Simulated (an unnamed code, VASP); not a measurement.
# Mg4TiN: VASP beside the unnamed code

Contents of INCAR:

```
PREC = Accurate
ENCUT = 600
EDIFF = 1E-7
ISMEAR = 0
SIGMA = 0.1
LREAL = False
LASPH = True
NELM = 150
ALGO = Normal
ISIF = 3
LWAVE = False
LCHARG = False
ISPIN = 2
MAGMOM = 0 0 0 0 1 0
LORBIT = 11
LMAXMIX = 4
GGA = PE
IBRION = 2
NSW = 90
EDIFFG = -0.04
```

KPOINTS

```
regular mesh
0
Gamma
  4 4 4
```

Contents of POSCAR:

```
Mg4TiN
1.0
    0.0000000000      3.7878860800      3.7878860800
    3.7878860800      0.0000000000      3.7878860800
    3.7878860800      3.7878860800      0.0000000000
Mg Ti N
4 1 1
Direct
    0.4027443000      0.4027443000      0.4027443000
    0.4027443000      0.4027443000      0.7917670900
    0.4027443000      0.7917670900      0.4027443000
    0.7917670900      0.4027443000      0.4027443000
    0.7500000000      0.7500000000      0.7500000000
    0.2500000000      0.2500000000      0.2500000000
```

Input for the unnamed code:

```yaml
crystal:
  lattice:
    - [0.0, 3.78788608, 3.78788608]
    - [3.78788608, 0.0, 3.78788608]
    - [3.78788608, 3.78788608, 0.0]
  atoms:
    - { symbol: Mg, position: [0.4027443, 0.4027443, 0.4027443] }
    - { symbol: Mg, position: [0.4027443, 0.4027443, 0.79176709] }
    - { symbol: Mg, position: [0.4027443, 0.79176709, 0.4027443] }
    - { symbol: Mg, position: [0.79176709, 0.4027443, 0.4027443] }
    - { symbol: Ti, position: [0.75, 0.75, 0.75], spin: 1.0 }
    - { symbol: "N", position: [0.25, 0.25, 0.25] }
basis:
  ecutwfc: 420
kpoints:
  mp_grid: { grid: [4, 4, 4] }
hamiltonian:
  xc: pbe
scf:
  occupations: { method: gaussian, width: 0.1 }
  lower_state_search: "off"
output:
  forces: true
  stress: true
  eigenvalues: true
  populations: true
magnetization:
  spin_polarized: true
relax:
  adjacent_minimum: "off"
  f_tol: 0.04
  max_steps: 70
  cell: { stress_tol: 0.4 }
```

Alike in both runs: task relaxation of cell and atoms; functional PBE; k mesh 4 × 4 × 4; occupations gaussian, width 0.1 eV; collinear spin.

|  | VASP | unnamed code |
| --- | --- | --- |
| version | VASP 6.6.1 | unnamed code |
| potentials or method | VASP PAW PBE potentials, release 64 (Mg, Ti_sv, N) | scalar-relativistic, plane waves, PAW |
| plane-wave cutoff (eV) | 600 | 420 |
| valence electrons in the cell | 25 | 57 |

|  | VASP | unnamed code | unnamed code less VASP |
| --- | --- | --- | --- |
| gap on the k mesh at the Fermi level, each at its own relaxed structure (eV) | none | none | - |
| net moment per atom (μB) | 0.00 | 0.61 | +0.613 |
| size of the moment on the site where the two differ most (μB) | 0.00 | 2.28 | +2.279 |
| relaxed volume (Å³/atom) | 26.64 | 27.19 | +0.551 |
| relaxed length of the cell vector where the two differ most in proportion (Å) | 6.092 | 6.133 | +0.0417 |

The net moments are unlike, so the other rows may belong to different states. Site moments also hang on the region over which each program counts them. A gap of «none» marks a metal or a gap that the smearing closes. VASP's potentials hold 25 valence electrons a cell and the unnamed code's 57, so a difference there can come from the potentials and not from the codes.

Noted on VASP's run: the volume moved by over 15 %.

Cost of the runs:

- unnamed code: 72 s of wall time on 1 thread of an Intel Xeon Platinum 8259CL (Skylake/Cascade Lake), started by `dft run input.yaml --threads 1 --pin off --max-ram 2560MiB --backend cpu --events-out ev --progress --plain --runs-dir out`.

Each time is that of a single run on a shared host, so it is rough. The unnamed code's time covers its whole relaxation, of 10 steps. The unnamed code was a development build.
